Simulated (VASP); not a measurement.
Write the native input for VASP 6.6.1 that does the following.

* Task: relaxation of cell and atoms
* Functional: PBE
* Potentials or basis: VASP PAW PBE potentials, release 64 (C)
* Cutoff: 600 eV
* k mesh: 6 × 6 × 6
* Occupations: gaussian, width 0.1 eV
* Spin: no spin polarisation
* Dipole correction: no
* Further INCAR settings: ALGO = Normal; EDIFF = 1e-06; IBRION = 2; EDIFFG = -0.04; NSW = 90; ISIF = 3

The structure of C lies in POSCAR:

```
C
1.0
    3.8841738427      0.0000000000      0.0000000000
   -1.9420869214      3.3637932205      0.0000000000
    0.0000000000      0.0000000000      3.1968465285
C
3
Direct
    0.0000000000      0.1250000000      0.3333333333
    0.1250000000      0.0000000000      0.6666666667
    0.8750000000      0.8750000000      0.0000000000
```

The cell was generated, and may not be a known phase.

One way to write it, as run:

INCAR

```
SYSTEM = C
PREC     = Accurate       ! precision mode
ENCUT    = 600            ! plane-wave cutoff, eV
EDIFF    = 1E-6           ! SCF threshold, eV
ISMEAR   = 0              ! smearing method
SIGMA    = 0.1            ! smearing width, eV
LREAL    = .False.        ! projectors in reciprocal space
LASPH    = .True.         ! aspherical terms in the spheres
NELM     = 60             ! most SCF steps
ALGO     = Normal         ! electronic algorithm
ISIF     = 3              ! what is computed and relaxed
LWAVE    = .False.        ! write WAVECAR
LCHARG   = .False.        ! write CHGCAR
GGA      = PE             ! functional
IBRION   = 2              ! ionic algorithm
NSW      = 90             ! ionic steps
EDIFFG   = -0.04          ! ionic threshold
```

KPOINTS

```
Automatic mesh
0
Gamma
  6 6 6
  0 0 0
```

Potentials or basis: VASP PAW PBE potentials, release 64 (C).

Command:

```bash
$ cat potpaw_PBE.64/C/POTCAR > POTCAR
$ mpirun -np 1 vasp_std > vasp.out
```

Results of the run:

```yaml
Relaxed_volume: 21.30 Å³/atom
Relaxed_cell: a = 4.383 Å, b = 4.383 Å, c = 3.842 Å, α = 90.00°, β = 90.00°, γ = 120.00°
Space_group_after_relaxing_to_0.1_Å: P6/mmm (No. 191)
Pressure_after_relaxing: 0.0 GPa
Largest_force_after_relaxing: 0.036 eV/Å
Band_gap_on_the_k_mesh: zero (bands 6 and 7 overlap by 7.06 eV)
```

Caveat: the volume moved by over 15 % at a fixed basis, so the end points are rough; this functional lacks dispersion, which binds layers or chains, so the pressure and a relaxed spacing across them are unreliable.

It took 4.7 min on 1 thread of AMD EPYC 9R45 96-Core Processor (Zen 5), with other jobs on the host, peak memory 0.14 GiB.
